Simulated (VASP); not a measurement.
# Zn2BF (Cmmm) in VASP: relaxation of cell and atoms with PBE

Aim: the relaxation of cell and atoms of Zn2BF with PBE.

Everything below comes from runs of VASP 6.6.1. Logs are shortened: lines on timing, memory, paths and dates and some standing lists are left out, and cuts for length are marked.

### 1 The cell of the first run

It takes space group Cmmm (No. 65, orthorhombic). The conventional cell has a = 3.971 Å, b = 4.603 Å, c = 5.219 Å, α = 90.00°, β = 90.00°, γ = 90.00°. Within 2.0 Å of Zn (site symmetry 2/m) lie 2 F at 1.52 Å and 2 Zn at 1.99 Å. B (site symmetry mmm) has 2 F at 2.61 Å and 8 Zn at 3.02 Å and 4 B at 3.04 Å within 3.4 Å. F (site symmetry mmm) has 4 Zn at 1.52 Å within 2.0 Å.

The cell was generated, and may not be a known phase.

### 2 Relaxation of cell and atoms, PBE

File INCAR:

```
SYSTEM = Zn2BF
PREC = Accurate ; ENCUT = 600
EDIFF = 1E-7 ; ISMEAR = 0
SIGMA = 0.15 ; LREAL = .False.
LASPH = .True. ; NELM = 120
ALGO = Normal ; ISIF = 3
LWAVE = .False. ; LCHARG = .False.
GGA = PE ; IBRION = 2
NSW = 36 ; EDIFFG = -0.08
GGA_COMPAT = .False. ; NELMIN = 4
```

File KPOINTS:

```
regular mesh
0
Gamma
  5 5 3
  0 0 0
```

File POSCAR:

```
Zn2BF
1.0
    1.9857076600     -2.3015648700      0.0000000000
    1.9857076600      2.3015648700      0.0000000000
    0.0000000000      0.0000000000      5.2193140700
Zn B F
2 1 1
Direct
    0.0000000000      0.5000000000      0.0000000000
    0.5000000000      0.0000000000      0.0000000000
    0.0000000000      0.0000000000      0.5000000000
    0.0000000000      0.0000000000      0.0000000000
```

Potentials or basis: VASP PAW PBE potentials, release 64 (Zn, B, F).

The run is started by

```console
$ cat potpaw_PBE.64/Zn/POTCAR potpaw_PBE.64/B/POTCAR potpaw_PBE.64/F/POTCAR > POTCAR
$ mpirun -np 1 vasp_std > vasp.out
```

OUTCAR:

```text
SYSTEM = Zn2BF
   PREC = Accurate
   ENCUT = 600
   EDIFF = 1E-7
   ISMEAR = 0
   LREAL = .False.
   LASPH = .True.
   NELM = 120
   ISIF = 3
   GGA = PE
   IBRION = 2
   NSW = 36
   EDIFFG = -0.08
   NELMIN = 4

 ion  position               nearest neighbor table
   1  0.000  0.500  0.000-   4 1.52   4 1.52   2 1.99   2 1.99   2 2.30   2 2.30
   2  0.500  0.000  0.000-   4 1.52   4 1.52   1 1.99   1 1.99   1 2.30   1 2.30
   3  0.000  0.000  0.500-
   4  0.000  0.000  0.000-   1 1.52   2 1.52   1 1.52   2 1.52

  LATTYP: Found a base centered orthorhombic cell.
 ALAT       =     3.9714153200
 B/A-ratio  =     1.1590653128
 C/A-ratio  =     1.3142201582

  Lattice vectors:

 A1 = (   1.9857076600,  -2.3015648700,   0.0000000000)
 A2 = (   1.9857076600,   2.3015648700,   0.0000000000)
 A3 = (   0.0000000000,   0.0000000000,   5.2193140700)

Analysis of symmetry for initial positions (statically):
=====================================================================
 Subroutine PRICEL returns:
 Original cell was already a primitive cell.

 Routine SETGRP: Setting up the symmetry group for a
 base centered orthorhombic supercell.

 Subroutine GETGRP returns: Found  8 space group operations
 (whereof  8 operations were pure point group operations)
 out of a pool of  8 trial point group operations.

The static configuration has the point symmetry D_2h.

Analysis of symmetry for dynamics (positions and initial velocities):
=====================================================================
 Subroutine PRICEL returns:
 Original cell was already a primitive cell.

 Routine SETGRP: Setting up the symmetry group for a
 base centered orthorhombic supercell.

 Subroutine GETGRP returns: Found  8 space group operations
 (whereof  8 operations were pure point group operations)
 out of a pool of  8 trial point group operations.

The dynamic configuration has the point symmetry D_2h.

 Subroutine INISYM returns: Found  8 space group operations
 (whereof  8 operations are pure point group operations),
 and found     1 'primitive' translations

----------------------------------------------------------------------------------------

                                     Primitive cell

  volume of cell :      47.7070

  direct lattice vectors                    reciprocal lattice vectors
     1.985707660 -2.301564870  0.000000000     0.251799401 -0.217243497  0.000000000
     1.985707660  2.301564870  0.000000000     0.251799401  0.217243497  0.000000000
     0.000000000  0.000000000  5.219314070     0.000000000  0.000000000  0.191596058

  length of vectors
     3.039775610  3.039775610  5.219314070     0.332562288  0.332562288  0.191596058

  position of ions in fractional coordinates (direct lattice)
     1.000000000  0.500000000  0.000000000
     0.500000000  1.000000000  0.000000000
     0.000000000  0.000000000  0.500000000
     0.000000000  0.000000000  0.000000000

  ion indices of the primitive-cell ions
   primitive index   ion index
                 1           1
                 2           2
                 3           3
                 4           4

----------------------------------------------------------------------------------------

 KPOINTS: regular mesh

Automatic generation of k-mesh.
 Grid dimensions read from file:
 generate k-points for:    5    5    3

 Generating k-lattice:

  Cartesian coordinates                     Fractional coordinates (reciprocal lattice)
     0.050359880 -0.043448699  0.000000000     0.200000000 -0.000000000  0.000000000
     0.050359880  0.043448699  0.000000000    -0.000000000  0.200000000  0.000000000
     0.000000000  0.000000000  0.063865353     0.000000000  0.000000000  0.333333333

  Length of vectors
     0.066512458  0.066512458  0.063865353

  Shift w.r.t. Gamma in fractional coordinates (k-lattice)
     0.000000000  0.000000000  0.000000000

 Subroutine IBZKPT returns following result:
 ===========================================

 Found     18 irreducible k-points:

 Following reciprocal coordinates:
            Coordinates               Weight
  0.000000  0.000000  0.000000      1.000000
  0.200000  0.000000  0.000000      4.000000
  0.400000  0.000000  0.000000      4.000000
  0.200000  0.200000  0.000000      2.000000
  0.400000  0.200000  0.000000      4.000000
 -0.400000  0.200000  0.000000      4.000000
[... 10 lines left out ...]
  0.400000  0.400000  0.333333      4.000000
 -0.400000  0.400000  0.333333      4.000000
   k-points           NKPTS =     18   k-points in BZ     NKDIM =     18   number of bands    NBANDS=     21
   number of dos      NEDOS =    301   number of ions     NIONS =      4
   total plane-waves  NPLWV =  24192
   dimension x,y,z NGX =    24 NGY =   24 NGZ =   42
   dimension x,y,z NGXF=    48 NGYF=   48 NGZF=   84
   ions per type =               2   1   1
   NGX,Y,Z   is equivalent  to a cutoff of  13.13, 13.13, 13.38 a.u.
   NGXF,Y,Z  is equivalent  to a cutoff of  26.25, 26.25, 26.76 a.u.
 SYSTEM =  Zn2BF
   PREC   = accura    normal or accurate (medium, high low for compatibility)
   ISTART =      0    job   : 0-new  1-cont  2-samecut
   ICHARG =      2    charge: 1-file 2-atom 10-const
   ISPIN  =      1    spin polarized calculation?
   LNONCOLLINEAR =      F non collinear calculations
   LSORBIT =      F    spin-orbit coupling
   LASPH  =      T    aspherical Exc in radial PAW
   ENCUT  =  600.0 eV  44.10 Ry    6.64 a.u.   6.07  6.07 10.42*2*pi/ulx,y,z
   NELM   =    120;   NELMIN=  4; NELMDL= -5     # of ELM steps
   EDIFF  = 0.1E-06   stopping-criterion for ELM
   LREAL  =      F    real-space projection
   EDIFFG = -.8E-01   stopping-criterion for IOM
   NSW    =     36    number of steps for IOM
   IBRION =      2    ionic relax: 0-MD 1-quasi-New 2-CG
   NFREE  =      1    steps in history (QN), initial steepest desc. (CG)
   ISIF   =      3    stress and relaxation
   ISYM   =      2    0-nonsym 1-usesym 2-fastsym
   POTIM  = 0.5000    time-step for ionic-motion
   TEBEG  =    0.0;   TEEND  =   0.0 temperature during run
   PSTRESS=    0.0 pullay stress
   NELECT =      34.0000    total number of electrons
   NUPDOWN=      -1.0000    fix difference up-down
   EMIN   =  10.00;   EMAX   =-10.00  energy-range for DOS
   EFERMI =   0.00;   METHOD = LEGACY
   ISMEAR =     0;   SIGMA  =   0.15  broadening in eV -4-tet -1-fermi 0-gaus
   EFERMI_NEDOS =   21; number of points for ismear=-14 and -15
   IALGO  =     38    algorithm
   IMIX   =      4    mixing-type and parameters
     AMIX     =   0.40;   BMIX     =  1.00
     AMIX_MAG =   1.60;   BMIX_MAG =  1.00
  volume/ion in A,a.u.               =      11.93        80.49
  Fermi-wavevector in a.u.,A,eV,Ry     =   1.462313  2.763372 29.094164  2.138361
  Thomas-Fermi vector in A             =   2.578542
   LORBIT       =      0    0 simple, 1 ext, 2 COOP (PROOUT), +10 PAW based schemes
   GGA     = PE    functional components
   LHFCALC =     F    Hartree Fock is set to
   AEXX    =    0.0000 exact exchange contribution
   IVDW    =     0    specifies the selected vdW correction
   LEPSILON=     F    determine dielectric tensor
   LRPA    =     F    only Hartree local field effects (RPA)
 conjugate gradient relaxation of ions
 non-spin polarized calculation
 Gauss-broadening in eV      SIGMA  =   0.15
  energy-cutoff  :      600.00
  volume of cell :       47.71
 maximum number of plane-waves:      1606
   NGX = 13   NGY = 13   NGZ = 21

--------------------------------------- Ionic step        1  -------------------------------------------

 number of electron      34.0000043 magnetization

 Free energy of the ion-electron system (eV)
  ---------------------------------------------------
  ext. energy  EPLUGINS =         0.00000000
  ---------------------------------------------------
  free energy    TOTEN  =        10.25950582 eV

  energy without entropy =       10.29435422  energy(sigma->0) =       10.27693002

 E-fermi :   4.5493     XC(G=0): -11.0245

 val. band max:        4.5475511967   @ k =   0.4000   0.2000   0.0000
 cond. band min:       4.6564481741   @ k =   0.0000   0.0000   0.3333
 fundamental gap:      0.1088969775
 Fermi energy:         4.5492732038

 k-point     1 :       0.0000    0.0000    0.0000
  band No.  band energies     occupation
      1     -31.0958      2.00000
      2     -11.7409      2.00000
      3     -11.1247      2.00000
      4      -9.9152      2.00000
      5      -8.9546      2.00000
      6      -8.1961      2.00000
[... 494 lines left out ...]
  energy  without entropy=        7.8035220536  energy(sigma->0) =        7.79887401

--------------------------------------- Ionic step        3  -------------------------------------------

 number of electron      33.9999848 magnetization

 E-fermi :  -0.1757     XC(G=0):  -8.0164

 val. band max:       -0.2036204412   @ k =   0.4000   0.0000   0.3333
 cond. band min:      -0.1515978541   @ k =   0.2000   0.0000   0.3333
 fundamental gap:      0.0520225871
 Fermi energy:        -0.1757104758

 k-point     1 :       0.0000    0.0000    0.0000
  band No.  band energies     occupation
      1     -25.1075      2.00000
      2      -7.4812      2.00000
      3      -7.3024      2.00000
      4      -7.2861      2.00000
      5      -7.2149      2.00000
      6      -7.0929      2.00000
[... 452 lines left out ...]
  FREE ENERGIE OF THE ION-ELECTRON SYSTEM (eV)
  ---------------------------------------------------
  free  energy   TOTEN  =        -5.6523195690 eV

  energy  without entropy=       -5.6002568545  energy(sigma->0) =       -5.62628821

[... ionic steps 4 to 10 ...]

--------------------------------------- Ionic step       11  -------------------------------------------

 number of electron      34.0000108 magnetization

------------------------ aborting loop because EDIFF is reached ----------------------------------------

  FORCE on cell =-STRESS in cart. coord.  units (eV):
  Direction    XX          YY          ZZ          XY          YZ          ZX
  --------------------------------------------------------------------------------------
  -------------------------------------------------------------------------------------
  Total        0.6804772      0.6665212      0.0286515      0.0000000      0.0000000      0.0000000
  in kB       14.6599263     14.3592637      0.6172566      0.0000000      0.0000000      0.0000000
  external PRESSURE =       9.8788155 kB  Pullay stress =       0.0000000 kB
[... 61 lines left out ...]
  energy  without entropy=       -6.1620240642  energy(sigma->0) =       -6.18172673

--------------------------------------- Ionic step       13  -------------------------------------------

 number of electron      34.0000145 magnetization

 Free energy of the ion-electron system (eV)
  ---------------------------------------------------
  ext. energy  EPLUGINS =         0.00000000
  ---------------------------------------------------
  free energy    TOTEN  =        -6.20844322 eV

  energy without entropy =       -6.16705054  energy(sigma->0) =       -6.18774688

 E-fermi :   0.8093     XC(G=0):  -9.0472

 val. band max:        0.7962629204   @ k =   0.2000   0.2000   0.3333
 cond. band min:       0.8162683594   @ k =  -0.4000   0.4000   0.0000
 fundamental gap:      0.0200054390
 Fermi energy:         0.8092570571

 k-point     1 :       0.0000    0.0000    0.0000
  band No.  band energies     occupation
      1     -24.9042      2.00000
      2      -7.1627      2.00000
      3      -6.9834      2.00000
      4      -6.9608      2.00000
      5      -6.6725      2.00000
      6      -6.4594      2.00000
[... 452 lines left out ...]
  FREE ENERGIE OF THE ION-ELECTRON SYSTEM (eV)
  ---------------------------------------------------
  free  energy   TOTEN  =        -6.2084432203 eV

  energy  without entropy=       -6.1670505394  energy(sigma->0) =       -6.18774688

 reached required accuracy - stopping structural energy minimisation
```

Run time: 4.8 min. Hardware: 1 thread of Intel Xeon (Emerald Rapids), shared host; peak memory 0.18 GiB.

What came out:

- Free energy: -6.2084 eV
- Relaxed volume: 18.75 Å³/atom
- Relaxed cell: a = 4.219 Å, b = 4.219 Å, c = 4.373 Å, α = 90.00°, β = 90.00°, γ = 105.43°
- Space group after relaxing (to 0.1 Å): Cmmm (No. 65)
- Energy gained by relaxing: 4117.0 meV/atom
- Ionic steps: 13
- Pressure after relaxing: 0.0 GPa
- Band gap on the k mesh: zero (bands 17 and 18 overlap by 1.32 eV)

Stress tensor (GPa, compression positive):
```
 0.18  0.00  0.00
 0.00 -0.14  0.00
 0.00  0.00 -0.01
```

The path:
```
step  energy change (eV)  largest force (eV/Å)  pressure (GPa)  volume (Å³)
   1              0.0000                0.0000          158.41        47.71
   2             -2.4653                0.0000          -41.62       162.44
   3            -15.9118                0.0000           -7.38        95.77
   4            -16.0759                0.0000           -5.22        92.07
   5            -16.1674                0.0000           -1.26        86.63
   6            -16.1663                0.0000           -1.99        87.52
   7            -16.2493                0.0000           -1.63        85.33
   8            -16.4292                0.0000           -0.27        78.60
   9            -16.1821                0.0000            6.42        64.61
  10            -16.4619                0.0000            0.64        75.44
  11            -16.4638                0.0000            0.99        74.37
  12            -16.4609                0.0000           -1.23        75.86
  13            -16.4679                0.0000            0.01        75.02
```

Final structure:
```
Zn B F
1.0
     2.55562   -3.35641    0.00000
     2.55562    3.35641    0.00000
     0.00000    0.00000    4.37288
Zn B F
2 1 1
Direct
  0.00000 0.50000 0.00000
  0.50000 0.00000 0.00000
  0.00000 0.00000 0.50000
  0.00000 0.00000 0.00000
```

Levels at points of the mesh, in eV from the Fermi level:
```
           k point  band 14  band 15  band 16  band 17  band 18  band 19  band 20  band 21
(0.00, 0.00, 0.00)    -6.49    -6.25    -1.96     1.10     1.26     1.92     2.11     3.40
```

Caveat: the k points lie up to 0.48 Å⁻¹ apart in the final cell, too coarse for converged energies and pressures of a metal; the volume moved by over 15 % at a fixed basis, so the end points are rough.

The gap in the log of VASP goes by the Fermi energy; the results here count the filled bands.